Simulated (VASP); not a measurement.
# CoO (F-43m) in VASP: further runs

CoO is run at these levels: PBE+U; tasks: single point.

Everything below comes from runs of VASP 6.6.1. Logs are shortened: lines on timing, memory, paths and dates and some standing lists are left out, and cuts for length are marked.

## 1. The cell of the first run

It takes space group F-43m (No. 216, cubic). Conventional cell: a = 4.306 Å, b = 4.306 Å, c = 4.306 Å, α = 90.00°, β = 90.00°, γ = 90.00°. Within 2.5 Å of Co (site symmetry -43m) lie 4 O at 1.86 Å. O (site symmetry -43m) has 4 Co at 1.86 Å within 2.5 Å.

## 2. Single point, PBE+U, collinear spin, ferromagnetic start

INCAR reads:

```
SYSTEM = CoO
  PREC = Accurate
  ENCUT = 700
  EDIFF = 1E-6
  ISMEAR = 0
  SIGMA = 0.02
  LREAL = .FALSE.
  LASPH = .TRUE.
  NELM = 200
  ALGO = Normal
  ISIF = 2
  LWAVE = .FALSE.
  LCHARG = .TRUE.
  ISPIN = 2
  MAGMOM = 3 0
  LORBIT = 11
  LMAXMIX = 4
  LDAU = .TRUE.
  LDAUTYPE = 2
  LDAUL = 2 -1
  LDAUU = 3.32 0
  LDAUJ = 0 0
  LDAUPRINT = 1
  GGA = PE
  LELF = .TRUE.
  LVHAR = .TRUE.
  NBANDS = 22
  GGA_COMPAT = .FALSE.
```

KPOINTS reads:

```
regular mesh
0
G
  14 14 14
  0 0 0
```

POSCAR reads:

```
CoO
1.0
    0.0000000000      2.1530055825      2.1530055825
    2.1530055825      0.0000000000      2.1530055825
    2.1530055825      2.1530055825      0.0000000000
Co O
1 1
Direct
    0.0000000000      0.0000000000      0.0000000000
    0.2500000000      0.2500000000      0.2500000000
```

Potentials or basis: VASP PAW PBE potentials, release 64 (Co_sv, O).

Launch:

```sh
$ cat potpaw_PBE.64/Co_sv/POTCAR potpaw_PBE.64/O/POTCAR > POTCAR
$ mpirun -np 1 vasp_std > vasp.out
```

OUTCAR:

```text
SYSTEM = CoO
   PREC = Accurate
   ENCUT = 700
   EDIFF = 1E-6
   ISMEAR = 0
   LREAL = .FALSE.
   LASPH = .TRUE.
   NELM = 200
   ISIF = 2
   ISPIN = 2
   LORBIT = 11
   GGA = PE

 ion  position               nearest neighbor table
   1  0.000  0.000  0.000-   2 1.86   2 1.86   2 1.86   2 1.86
   2  0.250  0.250  0.250-   1 1.86   1 1.86   1 1.86   1 1.86

  LATTYP: Found a face centered cubic cell.
 ALAT       =     4.3060111650

  Lattice vectors:

 A1 = (   0.0000000000,   2.1530055825,   2.1530055825)
 A2 = (   2.1530055825,   0.0000000000,   2.1530055825)
 A3 = (   2.1530055825,   2.1530055825,   0.0000000000)

Analysis of symmetry for initial positions (statically):
=====================================================================
 Subroutine PRICEL returns:
 Original cell was already a primitive cell.

 Routine SETGRP: Setting up the symmetry group for a
 face centered cubic supercell.

 Subroutine GETGRP returns: Found 24 space group operations
 (whereof 24 operations were pure point group operations)
 out of a pool of 48 trial point group operations.

The static configuration has the point symmetry T_d .

Analysis of symmetry for dynamics (positions and initial velocities):
=====================================================================
 Subroutine PRICEL returns:
 Original cell was already a primitive cell.

 Routine SETGRP: Setting up the symmetry group for a
 face centered cubic supercell.

 Subroutine GETGRP returns: Found 24 space group operations
 (whereof 24 operations were pure point group operations)
 out of a pool of 48 trial point group operations.

The dynamic configuration has the point symmetry T_d .

Analysis of structural, dynamic, and magnetic symmetry:
=====================================================================
 Subroutine PRICEL returns:
 Original cell was already a primitive cell.

 Routine SETGRP: Setting up the symmetry group for a
 face centered cubic supercell.

 Subroutine GETGRP returns: Found 24 space group operations
 (whereof 24 operations were pure point group operations)
 out of a pool of 48 trial point group operations.

The overall configuration has the point symmetry T_d .

 Subroutine INISYM returns: Found 24 space group operations
 (whereof 24 operations are pure point group operations),
 and found     1 'primitive' translations

----------------------------------------------------------------------------------------

                                     Primitive cell

  volume of cell :      19.9602

  direct lattice vectors                    reciprocal lattice vectors
     0.000000000  2.153005583  2.153005583    -0.232233490  0.232233490  0.232233490
     2.153005583  0.000000000  2.153005583     0.232233490 -0.232233490  0.232233490
     2.153005583  2.153005583  0.000000000     0.232233490  0.232233490 -0.232233490

  length of vectors
     3.044809695  3.044809695  3.044809695     0.402240204  0.402240204  0.402240204

  position of ions in fractional coordinates (direct lattice)
     0.000000000  0.000000000  0.000000000
     0.250000000  0.250000000  0.250000000

  ion indices of the primitive-cell ions
   primitive index   ion index
                 1           1
                 2           2

----------------------------------------------------------------------------------------

 KPOINTS: regular mesh

Automatic generation of k-mesh.
 Grid dimensions read from file:
 generate k-points for:   14   14   14

 Generating k-lattice:

  Cartesian coordinates                     Fractional coordinates (reciprocal lattice)
    -0.016588106  0.016588106  0.016588106     0.071428571  0.000000000  0.000000000
     0.016588106 -0.016588106  0.016588106     0.000000000  0.071428571  0.000000000
     0.016588106  0.016588106 -0.016588106     0.000000000  0.000000000  0.071428571

  Length of vectors
     0.028731443  0.028731443  0.028731443

  Shift w.r.t. Gamma in fractional coordinates (k-lattice)
     0.000000000  0.000000000  0.000000000

 Subroutine IBZKPT returns following result:
 ===========================================

 Found    104 irreducible k-points:

 Following reciprocal coordinates:
            Coordinates               Weight
  0.000000  0.000000  0.000000      1.000000
  0.071429  0.000000  0.000000      8.000000
  0.142857  0.000000  0.000000      8.000000
  0.214286  0.000000  0.000000      8.000000
  0.285714  0.000000  0.000000      8.000000
  0.357143  0.000000  0.000000      8.000000
[... 16 lines left out ...]
  0.214286  0.142857  0.000000     24.000000
  0.285714  0.142857  0.000000     24.000000
 [... further k-points ...]
   k-points           NKPTS =    104   k-points in BZ     NKDIM =    104   number of bands    NBANDS=     22
   number of dos      NEDOS =    301   number of ions     NIONS =      2
   total plane-waves  NPLWV =  21952
   dimension x,y,z NGX =    28 NGY =   28 NGZ =   28
   dimension x,y,z NGXF=    56 NGYF=   56 NGZF=   56
   ions per type =               1   1
   NGX,Y,Z   is equivalent  to a cutoff of  15.29, 15.29, 15.29 a.u.
   NGXF,Y,Z  is equivalent  to a cutoff of  30.58, 30.58, 30.58 a.u.
 SYSTEM =  CoO
   PREC   = accura    normal or accurate (medium, high low for compatibility)
   ISTART =      0    job   : 0-new  1-cont  2-samecut
   ICHARG =      2    charge: 1-file 2-atom 10-const
   ISPIN  =      2    spin polarized calculation?
   LNONCOLLINEAR =      F non collinear calculations
   LSORBIT =      F    spin-orbit coupling
   LASPH  =      T    aspherical Exc in radial PAW
   ENCUT  =  700.0 eV  51.45 Ry    7.17 a.u.   6.57  6.57  6.57*2*pi/ulx,y,z
   NELM   =    200;   NELMIN=  2; NELMDL= -5     # of ELM steps
   EDIFF  = 0.1E-05   stopping-criterion for ELM
   LREAL  =      F    real-space projection
   EDIFFG = 0.1E-04   stopping-criterion for IOM
   NSW    =      0    number of steps for IOM
   IBRION =     -1    ionic relax: 0-MD 1-quasi-New 2-CG
   NFREE  =      0    steps in history (QN), initial steepest desc. (CG)
   ISIF   =      2    stress and relaxation
   ISYM   =      2    0-nonsym 1-usesym 2-fastsym
   POTIM  = 0.5000    time-step for ionic-motion
   TEBEG  =    0.0;   TEEND  =   0.0 temperature during run
   PSTRESS=    0.0 pullay stress
   NELECT =      23.0000    total number of electrons
[... 7 lines left out ...]
     AMIX     =   0.40;   BMIX     =  1.00
     AMIX_MAG =   1.60;   BMIX_MAG =  1.00
  volume/ion in A,a.u.               =       9.98        67.35
  Fermi-wavevector in a.u.,A,eV,Ry     =   1.716310  3.243355 40.078933  2.945719
  Thomas-Fermi vector in A             =   2.793519
   LORBIT       =     11    0 simple, 1 ext, 2 COOP (PROOUT), +10 PAW based schemes
 LDA+U is selected, type is set to LDAUTYPE =  2
   angular momentum for each species LDAUL =     2   -1
   U (eV)           for each species LDAUU =   3.3  0.0
   J (eV)           for each species LDAUJ =   0.0  0.0
   GGA     = PE    functional components
   LHFCALC =     F    Hartree Fock is set to
   AEXX    =    0.0000 exact exchange contribution
   IVDW    =     0    specifies the selected vdW correction
   LEPSILON=     F    determine dielectric tensor
   LRPA    =     F    only Hartree local field effects (RPA)
 spin polarized calculation
 Gauss-broadening in eV      SIGMA  =   0.02
  energy-cutoff  :      700.00
  volume of cell :       19.96
 maximum number of plane-waves:       872
 NGX is ok and might be reduce to    28

atom =   1  type =  1  l = 2

 onsite density matrix

spin component  1

  0.9287  0.0000  0.0000 -0.0000  0.0000
  0.0000  0.9287  0.0000 -0.0000  0.0000
  0.0000  0.0000  0.9252  0.0000 -0.0000
 -0.0000 -0.0000  0.0000  0.9287  0.0000
  0.0000  0.0000 -0.0000  0.0000  0.9252

spin component  2

  0.1260  0.0000 -0.0000  0.0000 -0.0000
  0.0000  0.1260 -0.0000  0.0000 -0.0000
 -0.0000 -0.0000  0.8815 -0.0000  0.0000
  0.0000  0.0000 -0.0000  0.1260 -0.0000
 -0.0000 -0.0000  0.0000 -0.0000  0.8815

 occupancies and eigenvectors

  o =  0.1260  v =  0.0000  0.0000  0.0000  0.0000  0.0000 -0.0011 -0.9947  0.0000  0.1030 -0.0000      0.0000  0.0000  0.0000  0.0000  0.0000  0.0000  0.0000  0.0000  0.0000  0.0000
  o =  0.1260  v =  0.0000  0.0000  0.0000  0.0000  0.0000  0.0242 -0.1030 -0.0000 -0.9944 -0.0000      0.0000  0.0000  0.0000  0.0000  0.0000  0.0000  0.0000  0.0000  0.0000  0.0000
  o =  0.1260  v =  0.0000  0.0000  0.0000  0.0000  0.0000  0.9997  0.0014  0.0000  0.0242  0.0000      0.0000  0.0000  0.0000  0.0000  0.0000  0.0000  0.0000  0.0000  0.0000  0.0000
  o =  0.8815  v =  0.0000  0.0000  0.0000  0.0000  0.0000 -0.0000 -0.0000  0.1488 -0.0000  0.9889      0.0000  0.0000  0.0000  0.0000  0.0000  0.0000  0.0000  0.0000  0.0000  0.0000
  o =  0.8815  v =  0.0000  0.0000  0.0000  0.0000  0.0000  0.0000 -0.0000 -0.9889  0.0000  0.1488      0.0000  0.0000  0.0000  0.0000  0.0000  0.0000  0.0000  0.0000  0.0000  0.0000
  o =  0.9252  v =  0.0000  0.0000 -0.0542 -0.0000 -0.9985  0.0000  0.0000  0.0000  0.0000  0.0000      0.0000  0.0000  0.0000  0.0000  0.0000  0.0000  0.0000  0.0000  0.0000  0.0000
  o =  0.9252  v =  0.0000  0.0000 -0.9985  0.0000  0.0542  0.0000  0.0000  0.0000  0.0000  0.0000      0.0000  0.0000  0.0000  0.0000  0.0000  0.0000  0.0000  0.0000  0.0000  0.0000
  o =  0.9287  v =  0.0000  0.9336  0.0000  0.3584  0.0000  0.0000  0.0000  0.0000  0.0000  0.0000      0.0000  0.0000  0.0000  0.0000  0.0000  0.0000  0.0000  0.0000  0.0000  0.0000
  o =  0.9287  v =  0.0000  0.3584  0.0000 -0.9336  0.0000  0.0000  0.0000  0.0000  0.0000  0.0000      0.0000  0.0000  0.0000  0.0000  0.0000  0.0000  0.0000  0.0000  0.0000  0.0000
  o =  0.9287  v =  1.0000  0.0000  0.0000  0.0000  0.0000  0.0000  0.0000  0.0000  0.0000  0.0000      0.0000  0.0000  0.0000  0.0000  0.0000  0.0000  0.0000  0.0000  0.0000  0.0000

 number of electron      23.0000012 magnetization       2.9531161

 Free energy of the ion-electron system (eV)
  ---------------------------------------------------
  ext. energy  EPLUGINS =         0.00000000
  ---------------------------------------------------
  free energy    TOTEN  =       -11.28430403 eV

  energy without entropy =      -11.28415185  energy(sigma->0) =      -11.28422794

 E-fermi :   8.6883     XC(G=0): -12.1371

 val. band max:        8.6788124506   @ k =   0.1429   0.0000   0.0000
 cond. band min:       8.6914266608   @ k =  -0.3571   0.4286   0.0714
 fundamental gap:      0.0126142102
 Fermi energy:         8.6883377099

 spin component 1

 k-point     1 :       0.0000    0.0000    0.0000
  band No.  band energies     occupation
      1     -87.8717      1.00000
      2     -51.1511      1.00000
      3     -51.1511      1.00000
      4     -51.1511      1.00000
      5     -12.0277      1.00000
      6       1.1656      1.00000
[... 574 lines left out ...]
      6       0.6819      1.00000
[... 14 lines left out ...]
     21      35.7538      0.00000
     22      36.0850      0.00000

 [... further k-points ...]

 spin component 2

 k-point     1 :       0.0000    0.0000    0.0000
  band No.  band energies     occupation
      1     -84.7690      1.00000
      2     -48.1192      1.00000
      3     -48.1188      1.00000
      4     -48.1186      1.00000
      5     -11.5797      1.00000
      6       3.4946      1.00000
[... 574 lines left out ...]
      6       2.1401      1.00000
[... 14 lines left out ...]
     21      36.6503      0.00000
     22      37.1165      0.00000

 [... further k-points ...]

------------------------ aborting loop because EDIFF is reached ----------------------------------------

  FORCE on cell =-STRESS in cart. coord.  units (eV):
  Direction    XX          YY          ZZ          XY          YZ          ZX
  --------------------------------------------------------------------------------------
  -------------------------------------------------------------------------------------
  Total        5.3232064      5.3232064      5.3232064      0.0000000      0.0000000     -0.0000000
  in kB      427.2857669    427.2857669    427.2857669      0.0000000      0.0000000     -0.0000000
  external PRESSURE =     427.2857669 kB  Pullay stress =       0.0000000 kB

 VOLUME and BASIS-vectors are now :
 -----------------------------------------------------------------------------
  energy-cutoff  :      700.00
  volume of cell :       19.96
      direct lattice vectors                 reciprocal lattice vectors
     0.000000000  2.153005583  2.153005583    -0.232233490  0.232233490  0.232233490
     2.153005583  0.000000000  2.153005583     0.232233490 -0.232233490  0.232233490
     2.153005583  2.153005583  0.000000000     0.232233490  0.232233490 -0.232233490

 POSITION                                       TOTAL-FORCE (eV/Angst)
 -----------------------------------------------------------------------------------
      0.00000      0.00000      0.00000        -0.000000     -0.000000     -0.000000
      1.07650      1.07650      1.07650         0.000000      0.000000      0.000000
 -----------------------------------------------------------------------------------
    total drift:                                0.000000      0.000000      0.000000

  FREE ENERGIE OF THE ION-ELECTRON SYSTEM (eV)
  ---------------------------------------------------
  free  energy   TOTEN  =       -11.2843040310 eV

  energy  without entropy=      -11.2841518518  energy(sigma->0) =      -11.28422794

 total charge

# of ion       s       p       d       tot
------------------------------------------
    1        2.198   6.129   6.748  15.076
    2        1.548   3.574   0.000   5.122
--------------------------------------------------
tot          3.746   9.703   6.748  20.197

 magnetization (x)

# of ion       s       p       d       tot
------------------------------------------
    1        0.013   0.031   2.491   2.536
    2        0.019   0.210   0.000   0.229
--------------------------------------------------
tot          0.033   0.241   2.491   2.765
```

Wall time 90 s (1 thread of Intel Xeon 6975P-C (Granite Rapids), shared host); peak memory 0.24 GiB.

Results:

```
Free energy                                           : -11.2843 eV
Pressure                                              : 42.7 GPa
Net moment                                            : 2.95 μB per cell
Site moments                                          : Co +2.54; O +0.23 μB
Valence electrons inside the program's atomic spheres : Co 15.08; O 5.12
```

Eigenvalues of the final occupation matrices:
```
    site  spin  trace               eigenvalues
site 1 d     1   4.64  0.93 0.93 0.93 0.93 0.93
site 1 d     2   2.14  0.13 0.13 0.13 0.88 0.88
```

Caveat: the cell stands under pressure; a cell with one magnetic atom can't hold antiferromagnetic order, which such compounds often take. The state reached can hang on the start; a lower one may exist.

## 3. Single point, PBE+U, collinear spin, ferromagnetic start

This run uses another cell than the first one, of 10.73 Å³/atom.

INCAR reads:

```
SYSTEM = CoO
PREC = Accurate
ENCUT = 700
EDIFF = 1E-6
ISMEAR = 0
SIGMA = 0.02
LREAL = .FALSE.
LASPH = .TRUE.
NELM = 200
ALGO = Normal
ISIF = 2
LWAVE = .FALSE.
LCHARG = .FALSE.
ISPIN = 2
MAGMOM = 3 0
LORBIT = 11
LMAXMIX = 4
LDAU = .TRUE.
LDAUTYPE = 2
LDAUL = 2 -1
LDAUU = 3.32 0
LDAUJ = 0 0
LDAUPRINT = 1
GGA = PE
NBANDS = 22
GGA_COMPAT = .FALSE.
```

KPOINTS reads:

```
Automatic mesh
0
G
  14 14 14
  0 0 0
```

POSCAR reads:

```
CoO
1.0
    0.0000000000      2.2055385038      2.2055385038
    2.2055385038      0.0000000000      2.2055385038
    2.2055385038      2.2055385038      0.0000000000
Co O
1 1
Direct
    0.0000000000      0.0000000000      0.0000000000
    0.2500000000      0.2500000000      0.2500000000
```

Potentials or basis: VASP PAW PBE potentials, release 64 (Co_sv, O).

Launch:

```sh
$ cat potpaw_PBE.64/Co_sv/POTCAR potpaw_PBE.64/O/POTCAR > POTCAR
$ mpirun -np 1 vasp_std > vasp.out
```

It took 3.2 min on 1 thread of Intel Xeon Platinum 8375C at 2.90GHz (Ice Lake), shared host; peak memory 0.25 GiB.

The run converged. Its results:

```yaml
Free_energy: -11.6077 eV
Pressure: 25.1 GPa
Band_gap_on_the_k_mesh: 0.29 eV
Net_moment: 3.00 μB per cell
Site_moments: Co +2.58; O +0.22 μB
Valence_electrons_inside_the_program's_atomic_spheres: Co 15.02; O 5.08
```

Levels at points of the mesh, in eV from the valence-band top:
Spin up:
```
           k point  band 10  band 11  band 12  band 13  band 14  band 15  band 16  band 17
(0.00, 0.00, 0.00)    -3.28     0.00     0.00     0.00     0.29    14.72    14.72    14.72
(0.50, 0.00, 0.00)    -3.30    -3.30    -0.93    -0.93     6.06     7.32    13.92    13.92
(0.50, 0.50, 0.00)    -2.94    -2.66    -2.66    -2.19     5.02    10.66    11.43    14.97
```
Spin down:
```csv
k point,band 8,band 9,band 10,band 11,band 12,band 13
"(0.00, 0.00, 0.00)",-4.62,-1.66,-1.66,1.07,4.31,4.31
"(0.50, 0.00, 0.00)",-4.67,-1.15,-1.15,1.82,3.33,3.33
"(0.50, 0.50, 0.00)",-4.32,-1.27,-0.77,0.29,2.68,2.68
```

Eigenvalues of the final occupation matrices:
```csv
site,spin,trace,eigenvalues
site 1 d,1,4.65,0.93 0.93 0.93 0.93 0.93
site 1 d,2,2.10,0.11 0.11 0.11 0.89 0.89
```

Caveat: the cell stands under pressure; a cell with one magnetic atom can't hold antiferromagnetic order, which such compounds often take.

## 4. Single point, PBE+U, collinear spin, ferromagnetic start

This run uses another cell than the first one, of 12.48 Å³/atom.

INCAR reads:

```
ALGO = Normal
EDIFF = 1E-6
ENCUT = 700
GGA = PE
GGA_COMPAT = F
ISIF = 2
ISMEAR = -1
ISPIN = 2
LASPH = T
LCHARG = F
LDAU = T
LDAUJ = 0 0
LDAUL = 2 -1
LDAUPRINT = 1
LDAUTYPE = 2
LDAUU = 3.32 0
LMAXMIX = 4
LORBIT = 11
LREAL = F
LWAVE = F
MAGMOM = 3 0
NBANDS = 22
NELM = 200
PREC = Accurate
SIGMA = 0.05
```

KPOINTS reads:

```
k-points
0
Gamma
  14 14 14
```

POSCAR reads:

```
CoO
1.0
    0.0000000000      2.3192549574      2.3192549574
    2.3192549574      0.0000000000      2.3192549574
    2.3192549574      2.3192549574      0.0000000000
Co O
1 1
Direct
    0.0000000000      0.0000000000      0.0000000000
    0.2500000000      0.2500000000      0.2500000000
```

Launch:

```sh
$ cat potpaw_PBE.64/Co_sv/POTCAR potpaw_PBE.64/O/POTCAR > POTCAR
$ mpirun -np 1 vasp_std > vasp.out
```

Wall time 6.6 min (1 thread of AMD EPYC 7R43 (Zen 3), shared host); peak memory 0.23 GiB.

Results (log left out):

| Item | Value |
| --- | --- |
| Free energy | -11.8479 eV |
| Pressure | -1.2 GPa |
| Band gap on the k mesh | 0.41 eV |
| Net moment | 3.00 μB per cell |
| Site moments | Co +2.62; O +0.18 μB |
| Valence electrons inside the program's atomic spheres | Co 14.92; O 5.00 |

Levels at points of the mesh, in eV from the valence-band top:
Spin up:
```
           k point  band 11  band 12  band 13  band 14  band 15  band 16
(0.00, 0.00, 0.00)     0.00     0.00     0.00     0.41    13.89    13.89
(0.50, 0.00, 0.00)    -2.95    -0.74    -0.74     5.72     7.09    13.25
(0.50, 0.50, 0.00)    -2.24    -2.24    -1.93     5.03     9.68    10.96
```
Spin down:
| k point | band 6 | band 7 | band 8 | band 9 | band 10 | band 11 | band 12 | band 13 | band 14 | band 15 |
| --- | --- | --- | --- | --- | --- | --- | --- | --- | --- | --- |
| (0.00, 0.00, 0.00) | -3.41 | -3.41 | -3.41 | -1.30 | -1.30 | 1.12 | 4.26 | 4.26 | 4.26 | 14.45 |
| (0.50, 0.00, 0.00) | -5.26 | -3.53 | -3.53 | -0.84 | -0.83 | 2.27 | 3.49 | 3.49 | 6.31 | 8.27 |
| (0.50, 0.50, 0.00) | -5.51 | -3.26 | -3.26 | -1.01 | -0.56 | 1.12 | 3.00 | 3.00 | 6.99 | 10.53 |

Eigenvalues of the final occupation matrices:
| site | spin | trace | eigenvalues |
| --- | --- | --- | --- |
| site 1 d | 1 | 4.65 | 0.92 0.92 0.93 0.93 0.93 |
| site 1 d | 2 | 2.06 | 0.08 0.08 0.08 0.90 0.90 |

Caveat: a cell with one magnetic atom can't hold antiferromagnetic order, which such compounds often take. A k mesh can miss the band edges.

## 5. Overview

| cell | smearing | gap on the mesh (eV) | pressure (GPa) | moment (μB) |
| --- | --- | --- | --- | --- |
| a = 3.045 Å, angles 60.0°, 2 atoms | gaussian 0.02 eV | none | 42.7 | 2.95 |
| a = 3.119 Å, angles 60.0°, 2 atoms | gaussian 0.02 eV | 0.29 | 25.1 | 3.00 |
| a = 3.280 Å, angles 60.0°, 2 atoms | fermi-dirac 0.05 eV | 0.41 | -1.2 | 3.00 |

Alike in all rows: task single point; level PBE+U; potentials or basis VASP PAW PBE potentials, release 64 (Co_sv, O); spin collinear, ferromagnetic start; Co d U = 3.32 eV; k mesh 14 × 14 × 14; cutoff (eV) 700.

Caveats: a cell with one magnetic atom can't hold antiferromagnetic order, which such compounds often take; the cell stands under pressure (at least some runs).

Absolute energies hang on the potentials; compare differences alone.
